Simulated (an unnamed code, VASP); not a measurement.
# Two plane-wave programs on In2TeBr4

```
In Te Br
1.0
     5.48386    0.00000    0.00000
    -2.74193    4.74916    0.00000
     0.00000    0.00000    9.06309
In Te Br
2 1 4
Direct
  0.33333 0.66667 0.57856
  0.66667 0.33333 0.85703
  0.33333 0.66667 0.25985
  0.33333 0.66667 0.89780
  0.66667 0.33333 0.16604
  0.66667 0.33333 0.54205
  0.00000 0.00000 0.74220
```

Alike in both runs: functional PBE; k mesh 2 × 2 × 2; occupations gaussian, width 0.15 eV; no spin polarisation.

The unnamed code relaxed the structure, and its values are those at the end. VASP's run is a single point on that final structure, the one shown.

|  | VASP | unnamed code |
| --- | --- | --- |
| version | VASP 6.6.1 | unnamed code |
| potentials or method | VASP PAW PBE potentials, release 64 (In_d, Te, Br) | scalar-relativistic, plane waves, PAW |
| plane-wave cutoff (eV) | 500 | 420 |
| valence electrons in the cell | 60 | 70 |

```csv
,VASP,unnamed code,unnamed code less VASP
gap on the k mesh at the Fermi level (eV),none,none,-
pressure (GPa),0.2,0.2,+0.01
rms of the force components (eV/Å),0.021,0.020,-0.0010
```

A gap of «none» marks a metal or a gap that the smearing closes. VASP's potentials hold 60 valence electrons a cell and the unnamed code's 70, so a difference there can come from the potentials and not from the codes.

The k mesh is coarse, so the values compare programs but aren't converged. Spin-orbit coupling is off throughout.

Cost of the runs:

- unnamed code: 158 s of wall time on 1 thread of an AMD EPYC (Zen 3), started by `dft run input.yaml --threads 1 --pin off --max-ram 2560MiB --backend cpu --events-out ev --progress --plain --runs-dir out`.

Each run was timed once on a shared host, so it is rough. The unnamed code's time covers its whole relaxation, of 15 steps. The unnamed code was a development build. These times show the scale of the cost.
